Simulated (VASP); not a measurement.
A run of VASP 6.6.1 is set up as follows.

Contents of INCAR:

```
ALGO = Normal ; DIPOL = 0.5 0.5 0.353
EDIFF = 1E-6 ; ENCUT = 520
GGA = PE ; GGA_COMPAT = False
IDIPOL = 3 ; ISIF = 2
ISMEAR = 0 ; IVDW = 12
LASPH = True ; LCHARG = False
LDIPOL = True ; LREAL = False
LWAVE = False ; NBANDS = 32
NELM = 120 ; NELMDL = -8
PREC = Accurate ; SIGMA = 0.05
```

KPOINTS

```
k-points
0
Gamma
  9 9 1
```

POSCAR

```
InPN
1.0
    4.1676117152      0.0000000000      0.0000000000
   -2.0838058576      3.6092576185      0.0000000000
    0.0000000000      0.0000000000     22.7556022566
P In N
2 2 2
Direct
    0.0000000000      0.0000000000      0.1757808892
    0.3333333333      0.6666666667      0.3347508268
    0.3333333333      0.6666666667      0.2131655372
    0.6666666667      0.3333333333      0.3627942765
    1.5555555556      0.5555555556      0.4902354212
    1.5555555556      0.5555555556      0.5385751657
```

Potentials or basis: VASP PAW PBE potentials, release 64 (P, In_d, N).

Launch:

```sh
$ cat potpaw_PBE.64/P/POTCAR potpaw_PBE.64/In_d/POTCAR potpaw_PBE.64/N/POTCAR > POTCAR
$ mpirun -np 1 vasp_std > vasp.out
```

(1) What does it give for the dispersion energy per atom?

(2) Estimate the band gap on the k mesh.

(3) Estimate the largest force.

Answers

(1) -0.161 eV.

(2) zero (bands 23 and 24 overlap by 0.05 eV).

(3) 2.572 eV/Å.

Caveat: the standard files for N, O and F lose accuracy on very short bonds; spin-orbit coupling is left out, which moves the levels of the heavy elements.

The PBE+D3(BJ) single point behind this (6 atoms in its input) took 27 min of wall time on one MPI rank of virtual AMD Turin. The host was shared with other jobs.
